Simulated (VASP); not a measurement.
Input of a VASP 6.6.1 run:

Contents of INCAR:

```
ALGO = Normal
EDIFF = 1E-6
ENCUT = 1010
GGA = PE
GGA_COMPAT = F
ISIF = 2
ISMEAR = 0
IVDW = 12
LASPH = T
LCHARG = F
LREAL = Auto
LWAVE = F
NBANDS = 56
NELM = 120
NELMDL = -8
PREC = Accurate
SIGMA = 0.02
```

File KPOINTS:

```
k-points
0
Gamma
  2 2 1
```

POSCAR

```
HC18F
1.0
    7.3980000000      0.0000000000      0.0000000000
   -3.6990000000      6.4068560000      0.0000000000
    0.0000000000      0.0000000000     13.0000000000
C F H
18 1 1
Direct
   -0.0134309203     -0.0069232085      0.0728245385
    0.2082944018      0.1025239212      0.0727752308
   -0.0134717924      0.3269488186      0.0726126154
    0.2082580753      0.4358665155      0.0726062308
   -0.0135537718      0.6599367927      0.0726704615
    0.2080760699      0.7690542756      0.0727365385
    0.3196379879     -0.0068762276      0.0727667692
    0.5413905357      0.1024839641      0.0727703077
    0.3197743692      0.3266352482      0.0727107692
    0.5414200305      0.4357649056      0.0727370000
    0.3196590710      0.6599491233      0.0726613077
    0.5412948041      0.7689991784      0.0726292308
    0.6526468830     -0.0069189943      0.0727590000
    0.8747544189      0.1024728822      0.0730364615
    0.6530052148      0.3266449254      0.0727443077
    0.8747600868      0.4358935178      0.0726301538
    0.6529865182      0.6598481377      0.0726000000
    0.8748154707      0.7689172349      0.0726574615
    0.8659839057      0.0728399390      0.3131970769
    0.8690746582      0.0762277161      0.2409518462
```

Potentials or basis: VASP PAW PBE potentials, release 64 (C_h, F_h, H_h).

Run with:

```sh
$ cat potpaw_PBE.64/C_h/POTCAR potpaw_PBE.64/F_h/POTCAR potpaw_PBE.64/H_h/POTCAR > POTCAR
$ mpirun -np 1 vasp_std > vasp.out
```

Estimate the band gap on the k mesh.

0.13 eV.

What does it give for the dispersion energy per atom?

-0.085 eV.

Forces in eV/Å, atoms in the order of the input:
```
C   -0.003  0.002  0.000
C    0.002 -0.001  0.000
C   -0.001  0.001  0.001
C    0.002 -0.001  0.000
C   -0.002  0.001  0.000
C    0.002  0.000  0.000
C   -0.003  0.000 -0.001
C    0.001  0.000 -0.001
C   -0.003  0.001  0.000
C    0.001  0.000  0.000
C   -0.002 -0.001  0.000
C    0.003 -0.001 -0.001
C    0.000  0.000 -0.001
C    0.003 -0.002 -0.002
C   -0.002  0.000  0.000
C    0.003 -0.001  0.002
C   -0.003  0.002  0.000
C    0.002  0.000  0.000
F   -0.001  0.002 -0.026
H    0.000 -0.001  0.028
```

Caveat: the k points lie up to 0.49 Å⁻¹ apart; there is no dipole correction, which matters where the two faces differ.

Run time: the PBE+D3(BJ) single point behind this (20 atoms in its input) took 15 min on one MPI rank of Intel Xeon Platinum 8559C (Emerald Rapids). The host was shared with other jobs.
